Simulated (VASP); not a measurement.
WS2, 3 atoms in the cell. It takes space group R3m (No. 160, trigonal). Conventional cell: a = 3.144 Å, b = 3.144 Å, c = 17.718 Å, α = 90.00°, β = 90.00°, γ = 120.00°. W (site symmetry 3m) has 6 S at 2.40 Å and 6 W at 3.14 Å within 3.2 Å. S (site symmetry 3m) has 3 W at 2.40 Å and 10 S at 3.14 to 3.30 Å within 3.4 Å. Within 3.4 Å of S (site symmetry 3m) lie 3 W at 2.40 Å and 10 S at 3.14 to 3.30 Å. 

* Program: VASP 6.6.1
* Task: single point
* Functional: PBE
* Dispersion: D3(BJ)
* Potentials or basis: VASP PAW PBE potentials, release 64 (W_sv, S)
* Cutoff: 520 eV
* k mesh: 12 × 12 × 12
* Occupations: gaussian, width 0.02 eV
* Spin: no spin polarisation
* Dipole correction: no
* Further INCAR settings: ALGO = Normal; EDIFF = 1e-06; NBANDS = 20

Potentials or basis: VASP PAW PBE potentials, release 64 (W_sv, S).

The run is started by

```console
$ cat potpaw_PBE.64/W_sv/POTCAR potpaw_PBE.64/S/POTCAR > POTCAR
$ mpirun -np 1 vasp_std > vasp.out
```

Hardware: 1 thread of Oxide Virtual Turin-like Processor, on a shared host.

Problem. Estimate the wall time of this run.

Solution. Run time: 8.6 min on 1 thread of Oxide Virtual Turin-like Processor, with other jobs on the host, peak memory 0.41 GiB. Counts: scf iterations 14, k points 189.
